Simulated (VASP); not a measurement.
# Li17Nb16O48 (a cell with a defect) in VASP: notebook

The runs below take Li17Nb16O48 (a cell with a defect) through single point, with PBE.

Everything below comes from runs of VASP 6.6.1. Logs are shortened: lines on timing, memory, paths and dates and some standing lists are left out, and cuts for length are marked.

**1. The cell of the first run**

The cell holds a defect, 81 atoms: a = 11.101 Å, b = 11.101 Å, c = 11.101 Å, α = 55.75°, β = 55.75°, γ = 55.75°.

**2. Single point, PBE**

File INCAR:

```
SYSTEM = Li17Nb16O48
ALGO     = Normal         ! electronic algorithm
EDIFF    = 1E-6           ! SCF threshold, eV
ENCUT    = 650            ! plane-wave cutoff, eV
GGA      = PE             ! functional
GGA_COMPAT= .False.      
ISIF     = 2              ! what is computed and relaxed
ISMEAR   = -1             ! smearing method
ISYM     = -1           
LASPH    = .True.         ! aspherical terms in the spheres
LCHARG   = .True.         ! write CHGCAR
LELF     = .True.         ! ELF
LREAL    = Auto         
LVHAR    = .True.       
LWAVE    = .False.        ! write WAVECAR
NBANDS   = 320            ! bands
NELECT   = 546.0        
NELM     = 120            ! most SCF steps
PREC     = Accurate       ! precision mode
SIGMA    = 0.01           ! smearing width, eV
```

File KPOINTS:

```
explicit points
1
Reciprocal
  0.25000000   0.25000000   0.25000000 1
```

File POSCAR:

```
Li17Nb16O48
1.0
    5.1899002700      2.9963903200      9.3444465000
   -5.1899002700      2.9963903200      9.3444465000
    0.0000000000     -5.9927806400      9.3444465000
Li Nb O
17 16 48
Direct
    0.3430219500      0.3423523100      0.3424074600
    0.1099141500      0.1095379600      0.1097930200
    0.3587879000      0.3588336000      0.8597464800
    0.1105634600      0.1101003600      0.6074619300
    0.3590562900      0.8594414000      0.3586775500
    0.1104763100      0.6073193700      0.1101748100
    0.3612366400      0.8591638500      0.8585262400
    0.1102594200      0.6097074800      0.6107228700
    0.8598416800      0.3586272900      0.3587492900
    0.6078679000      0.1099474500      0.1101340500
    0.8588828300      0.3607999600      0.8591221400
    0.6108856900      0.1100536500      0.6095615400
    0.8594335300      0.8586318300      0.3610356900
    0.6097791500      0.6106593000      0.1102938000
    0.8588539200      0.8585277600      0.8586427600
    0.6138142200      0.6134606400      0.6136808800
    0.4173424000      0.4177416300      0.4178041200
    0.5065627700      0.5061593100      0.5065032200
    0.2468564800      0.2464937400      0.2466076400
    0.4995410500      0.4992014500      1.0002343500
    0.2488299200      0.2496578500      0.7507242100
    0.4996811900      1.0001636800      0.4991850800
    0.2500095800      0.7505886000      0.2486478700
    0.5009921000      0.9979559900      0.9982017200
    0.2470346300      0.7516906500      0.7521035600
    1.0005074900      0.4991377500      0.4993431000
    0.7508590000      0.2486857400      0.2497067600
    0.9984324000      0.5007623800      0.9980460500
    0.7524555600      0.2466517700      0.7517017400
    0.9982292800      0.9981467700      0.5007911900
    0.7519846600      0.7520054700      0.2468049900
    1.0000147400      0.9996121800      0.9998011600
    0.7493777900      0.7490724100      0.7492420500
    0.1386674600      0.3207932200      0.4422292500
    0.3211680300      0.4420355000      0.1384066100
    0.4424447400      0.1382541800      0.3208864600
    0.1939385400      0.0685090800      0.3895553300
    0.3897361500      0.1936209400      0.0685726700
    0.0688306300      0.3894808500      0.1937581000
    0.1420981300      0.3225281900      0.9415702700
    0.3283909000      0.4442619400      0.6343774000
    0.4463941800      0.1375768700      0.8202950700
    0.1960906800      0.0706452100      0.8893812100
    0.3892836500      0.2075003100      0.5617922000
    0.0718023200      0.3904732400      0.6950297200
    0.1379246600      0.8203007700      0.4461059400
    0.3228568800      0.9414435900      0.1418408700
    0.4444166100      0.6342725000      0.3283251100
    0.2077962200      0.5616713200      0.3891113900
    0.3908230200      0.6950053600      0.0715779700
    0.0709340800      0.8892440800      0.1959404400
    0.1405905600      0.8211266500      0.9451203200
    0.3207346100      0.9477075500      0.6415863600
    0.4449086500      0.6402542400      0.8230521200
    0.1953694400      0.5722885100      0.8883679500
    0.3922608500      0.7004212900      0.5702101500
    0.0706057800      0.8911822600      0.6949901400
    0.6345215400      0.3281681700      0.4443825500
    0.8205877400      0.4459353100      0.1378770700
    0.9417344200      0.1417292100      0.3226188200
    0.6950573200      0.0716435000      0.3906549000
    0.8893964000      0.1958467500      0.0707833600
    0.5618660000      0.3891852900      0.2076020900
    0.6417281600      0.3203088200      0.9478465000
    0.8232215600      0.4446522400      0.6403320300
    0.9453298900      0.1403064000      0.8212411500
    0.6952306100      0.0703013500      0.8912649000
    0.8885905300      0.1950995200      0.5723164000
    0.5704839000      0.3919800300      0.7004482800
    0.6406123700      0.8228748300      0.4447307900
    0.8214609100      0.9450372400      0.1404264500
    0.9480056900      0.6414489800      0.3204672200
    0.7007101500      0.5701872300      0.3918928600
    0.8915348200      0.6948962500      0.0703317500
    0.5726712900      0.8883005200      0.1950842800
    0.6418401500      0.8192404100      0.9451504200
    0.8195952100      0.9450330400      0.6415670000
    0.9453881900      0.6414176300      0.8194005100
    0.6945039300      0.5705676300      0.8917929800
    0.8920277600      0.6942143600      0.5707290700
    0.5709689900      0.8915917500      0.6943062900
```

Potentials or basis: VASP PAW PBE potentials, release 64 (Li_sv, Nb_sv, O).

Run with:

```
$ cat potpaw_PBE.64/Li_sv/POTCAR potpaw_PBE.64/Nb_sv/POTCAR potpaw_PBE.64/O/POTCAR > POTCAR
$ mpirun -np 1 vasp_std > vasp.out
```

OUTCAR:

```text
SYSTEM = Li17Nb16O48
   EDIFF = 1E-6
   ENCUT = 650
   GGA = PE
   ISIF = 2
   ISMEAR = -1
   ISYM = -1
   LASPH = .True.
   LREAL = Auto
   NELECT = 546.0
   NELM = 120
   PREC = Accurate

 ion  position               nearest neighbor table
   1  0.343  0.342  0.342-  36 1.98  35 1.98  34 1.98  17 2.10  63 2.21  44 2.21  49 2.21  19 2.69

   2  0.110  0.110  0.110-  60 2.10  47 2.10  40 2.11  51 2.27  43 2.28  62 2.28
   3  0.359  0.359  0.860-  38 2.06  69 2.09  55 2.09  40 2.23  41 2.28  42 2.28
   4  0.111  0.110  0.607-  34 2.07  53 2.08  66 2.10  57 2.26  68 2.27  37 2.28
   5  0.359  0.859  0.359-  37 2.06  56 2.08  75 2.09  47 2.23  48 2.28  46 2.28
   6  0.110  0.607  0.110-  35 2.07  72 2.08  52 2.10  74 2.26  55 2.27  39 2.27
   7  0.361  0.859  0.859-  81 2.07  43 2.08  50 2.09  53 2.24  54 2.25  52 2.27
   8  0.110  0.610  0.611-  78 2.06  46 2.07  41 2.11  80 2.26  45 2.27
   9  0.860  0.359  0.359-  39 2.06  73 2.08  68 2.09  60 2.24  58 2.28  59 2.28
  10  0.608  0.110  0.110-  36 2.07  64 2.08  71 2.10  67 2.26  75 2.27  38 2.28
  11  0.859  0.361  0.859-  79 2.08  62 2.08  45 2.09  64 2.24  65 2.25  66 2.27
  12  0.611  0.110  0.610-  77 2.07  42 2.07  58 2.11  61 2.26  81 2.27
  13  0.859  0.859  0.361-  80 2.07  51 2.08  61 2.09  72 2.24  70 2.25  71 2.27
  14  0.610  0.611  0.110-  76 2.06  59 2.07  48 2.11  50 2.27  79 2.27
  15  0.859  0.859  0.859-  74 2.09  57 2.09  67 2.09  76 2.24  77 2.24  78 2.24
  16  0.614  0.613  0.614-  65 2.06  54 2.06  70 2.06
  17  0.417  0.418  0.418-  49 2.04  44 2.04  63 2.04   1 2.10  41 2.15  48 2.16  58 2.16  18 2.49

  18  0.507  0.506  0.507-  58 1.92  41 1.92  48 1.92  69 2.09  56 2.09  73 2.09  17 2.49
  19  0.247  0.246  0.247-  37 1.87  39 1.87  38 1.87  35 2.19  36 2.19  34 2.19   1 2.69
  20  0.500  0.499  0.000-  54 1.87  64 1.87  35 1.89  79 2.16  50 2.17  63 2.22
  21  0.249  0.250  0.751-  45 1.87  43 1.87  44 1.91  40 2.14  42 2.17  41 2.20
  22  0.500  0.000  0.499-  70 1.87  53 1.87  36 1.89  81 2.17  61 2.17  44 2.22
  23  0.250  0.751  0.249-  50 1.87  51 1.87  49 1.91  47 2.14  46 2.17  48 2.20
  24  0.501  0.998  0.998-  42 1.87  76 1.87  47 1.89  38 2.16  67 2.17  75 2.18
  25  0.247  0.752  0.752-  55 1.87  57 1.87  56 1.90  52 2.14  54 2.18  53 2.19
  26  0.001  0.499  0.499-  65 1.87  72 1.87  34 1.89  80 2.17  45 2.17  49 2.22
  27  0.751  0.249  0.250-  62 1.87  61 1.87  63 1.91  60 2.14  59 2.17  58 2.20
  28  0.998  0.501  0.998-  78 1.87  59 1.88  40 1.89  39 2.16  74 2.17  55 2.18
  29  0.752  0.247  0.752-  68 1.87  67 1.87  69 1.90  66 2.14  65 2.18  64 2.19
  30  0.998  0.998  0.501-  77 1.87  46 1.87  60 1.89  37 2.16  57 2.17  68 2.18
  31  0.752  0.752  0.247-  75 1.87  74 1.88  73 1.90  71 2.14  70 2.18  72 2.19
  32  0.000  1.000  1.000-  52 1.88  71 1.88  66 1.88  51 2.17  43 2.17  62 2.17
  33  0.749  0.749  0.749-  81 1.88  79 1.88  80 1.88  76 2.17  77 2.17  78 2.17
  34  0.139  0.321  0.442-  26 1.89   1 1.98   4 2.07  19 2.19
  35  0.321  0.442  0.138-  20 1.89   1 1.98   6 2.07  19 2.19
  36  0.442  0.138  0.321-  22 1.89   1 1.98  10 2.07  19 2.19
[... 31 lines left out ...]
  68  0.889  0.195  0.572-  29 1.87   9 2.09  30 2.18   4 2.27
  69  0.570  0.392  0.700-  29 1.90   3 2.09  18 2.09
[... 241 lines left out ...]
   ISMEAR =    -1;   SIGMA  =   0.01  broadening in eV -4-tet -1-fermi 0-gaus
   EFERMI_NEDOS =   21; number of points for ismear=-14 and -15
   IALGO  =     38    algorithm
   IMIX   =      4    mixing-type and parameters
     AMIX     =   0.40;   BMIX     =  1.00
     AMIX_MAG =   1.60;   BMIX_MAG =  1.00
  volume/ion in A,a.u.               =      10.76        72.64
  Fermi-wavevector in a.u.,A,eV,Ry     =   1.400613  2.646776 26.690795  1.961718
  Thomas-Fermi vector in A             =   2.523557
   LORBIT       =      0    0 simple, 1 ext, 2 COOP (PROOUT), +10 PAW based schemes
   GGA     = PE    functional components
   LHFCALC =     F    Hartree Fock is set to
   AEXX    =    0.0000 exact exchange contribution
   IVDW    =     0    specifies the selected vdW correction
   LEPSILON=     F    determine dielectric tensor
   LRPA    =     F    only Hartree local field effects (RPA)
 non-spin polarized calculation
  energy-cutoff  :      650.00
  volume of cell :      871.89
 maximum number of plane-waves:     32841
 NGX is ok and might be reduce to    96
   NGX = 47   NGY = 47   NGZ = 47

 number of electron     545.9999973 magnetization

 Free energy of the ion-electron system (eV)
  ---------------------------------------------------
  ext. energy  EPLUGINS =         0.00000000
  ---------------------------------------------------
  free energy    TOTEN  =      -649.52826297 eV

  energy without entropy =     -649.52826297  energy(sigma->0) =     -649.52826297

 E-fermi :   3.6411     XC(G=0): -10.6886

 val. band max:        3.3736235416   @ k =   0.2500   0.2500   0.2500
 cond. band min:       7.0326708207   @ k =   0.2500   0.2500   0.2500
 fundamental gap:      3.6590472791
 Fermi energy:         3.6410560632

 k-point     1 :       0.2500    0.2500    0.2500
  band No.  band energies     occupation
      1     -50.8932      2.00000
      2     -50.8731      2.00000
      3     -50.8526      2.00000
      4     -50.8508      2.00000
      5     -50.8494      2.00000
      6     -50.8440      2.00000
[... 277 lines left out ...]
    284       7.2836      0.00000
    285       7.3548      0.00000
 [bands above 285 left out]

------------------------ aborting loop because EDIFF is reached ----------------------------------------

  FORCE on cell =-STRESS in cart. coord.  units (eV):
  Direction    XX          YY          ZZ          XY          YZ          ZX
  --------------------------------------------------------------------------------------
  -------------------------------------------------------------------------------------
  Total      -12.9973486    -13.0212293     -6.9014784     -0.0050063     -0.0033718     -0.0139786
  in kB      -23.8837832    -23.9276660    -12.6820798     -0.0091996     -0.0061960     -0.0256869
  external PRESSURE =     -20.1645097 kB  Pullay stress =       0.0000000 kB

 VOLUME and BASIS-vectors are now :
 -----------------------------------------------------------------------------
  energy-cutoff  :      650.00
  volume of cell :      871.89
      direct lattice vectors                 reciprocal lattice vectors
     5.189900270  2.996390320  9.344446500     0.096340965  0.055622482  0.035671811
    -5.189900270  2.996390320  9.344446500    -0.096340965  0.055622482  0.035671811
     0.000000000 -5.992780640  9.344446500     0.000000000 -0.111244964  0.035671811

 POSITION                                       TOTAL-FORCE (eV/Angst)
 -----------------------------------------------------------------------------------
      0.00348      0.00168      9.60405        -0.002174     -0.001875      0.018019
      0.00195     -0.00040      3.07661        -0.000360      0.001057      0.007748
     -0.00024     -3.00200     14.73963         0.000092     -0.000476     -0.004942
      0.00240     -2.97919      7.73838        -0.000070      0.001306     -0.006361
     -2.59695      1.50162     14.73783         0.000443      0.001727     -0.003852
     -2.57857      1.49054      7.73693         0.001720      0.000504     -0.005761
[... 73 lines left out ...]
      1.02663      1.33275     20.15570         0.014571     -0.014301     -0.052858
     -1.66400      0.22158     20.15473        -0.001918      0.020035     -0.051754
 -----------------------------------------------------------------------------------
    total drift:                                0.005833      0.007088      0.039170

  FREE ENERGIE OF THE ION-ELECTRON SYSTEM (eV)
  ---------------------------------------------------
  free  energy   TOTEN  =      -649.5282629732 eV

  energy  without entropy=     -649.5282629732  energy(sigma->0) =     -649.52826297
```

It took 19 min on 1 thread of AMD EPYC 9R45 (Zen 5), shared host; peak memory 1.6 GiB.

What came out:

| Quantity | Value |
| --- | --- |
| Free energy | -649.5283 eV |
| Largest force | 0.180 eV/Å |

Forces on the atoms (eV/Å):
```
Li  -0.002 -0.002  0.018
Li   0.000  0.001  0.008
Li   0.000  0.000 -0.005
Li   0.000  0.001 -0.006
Li   0.000  0.002 -0.004
Li   0.002  0.001 -0.006
Li   0.006  0.001 -0.002
Li   0.003 -0.002  0.000
Li   0.002  0.000 -0.004
Li  -0.003 -0.003 -0.006
Li  -0.006  0.004  0.001
Li   0.000  0.001  0.003
Li   0.001 -0.005 -0.003
Li  -0.001 -0.001  0.000
Li   0.000  0.000 -0.003
Li  -0.001  0.001 -0.004
Li   0.006  0.005 -0.004
Nb  -0.008  0.011  0.173
Nb  -0.001  0.002  0.154
Nb  -0.014 -0.011  0.176
Nb   0.001  0.017  0.179
Nb  -0.008  0.001  0.163
Nb   0.018 -0.011  0.171
Nb   0.000  0.005  0.170
Nb   0.001  0.008  0.173
Nb   0.005  0.004  0.174
Nb  -0.020 -0.010  0.172
Nb   0.011 -0.008  0.163
Nb  -0.009 -0.008  0.177
Nb   0.004  0.003  0.168
Nb   0.007  0.002  0.179
Nb  -0.002 -0.002  0.177
Nb   0.006  0.001  0.152
O   -0.006  0.012 -0.053
O    0.013  0.004 -0.048
O   -0.003 -0.012 -0.050
O   -0.016 -0.008 -0.055
O    0.015 -0.011 -0.054
O    0.002  0.017 -0.055
O   -0.003  0.014 -0.058
O    0.012 -0.022 -0.065
O   -0.017 -0.011 -0.054
O   -0.025 -0.009 -0.058
O    0.014 -0.018 -0.051
O    0.006  0.015 -0.056
O   -0.001  0.017 -0.054
O    0.010 -0.009 -0.057
O   -0.018 -0.004 -0.058
O   -0.026 -0.006 -0.054
O    0.011 -0.014 -0.061
O    0.003  0.027 -0.057
O   -0.004  0.011 -0.060
O    0.017 -0.011 -0.061
O   -0.008  0.000 -0.057
O   -0.014 -0.012 -0.057
O    0.017 -0.019 -0.055
O   -0.003  0.021 -0.058
O    0.013  0.020 -0.065
O    0.014 -0.003 -0.055
O   -0.015 -0.007 -0.059
O   -0.013  0.001 -0.053
O    0.020 -0.015 -0.055
O    0.015  0.020 -0.052
O    0.004  0.023 -0.059
O    0.006 -0.011 -0.056
O   -0.009 -0.008 -0.062
O   -0.016 -0.010 -0.060
O    0.020 -0.003 -0.060
O    0.007  0.021 -0.056
O    0.002  0.009 -0.056
O    0.012 -0.002 -0.063
O   -0.015 -0.008 -0.058
O   -0.020 -0.015 -0.059
O    0.018 -0.009 -0.057
O   -0.009  0.016 -0.060
O   -0.001  0.015 -0.051
O    0.011 -0.011 -0.053
O   -0.018 -0.005 -0.054
O   -0.016 -0.005 -0.051
O    0.015 -0.014 -0.053
O   -0.002  0.020 -0.052
```

Levels at points of the mesh, in eV from the Fermi level:
```
           k point  band 271  band 272  band 273  band 274  band 275  band 276
(0.25, 0.25, 0.25)     -0.37     -0.28     -0.27      3.39      3.43      3.44
```

Caveat: the cell carries a net charge on a neutralising background, which shifts energy and pressure; the cell is charged against a uniform background, so pressure and absolute levels hang on convention.

(Continued in part 2 of 2.)
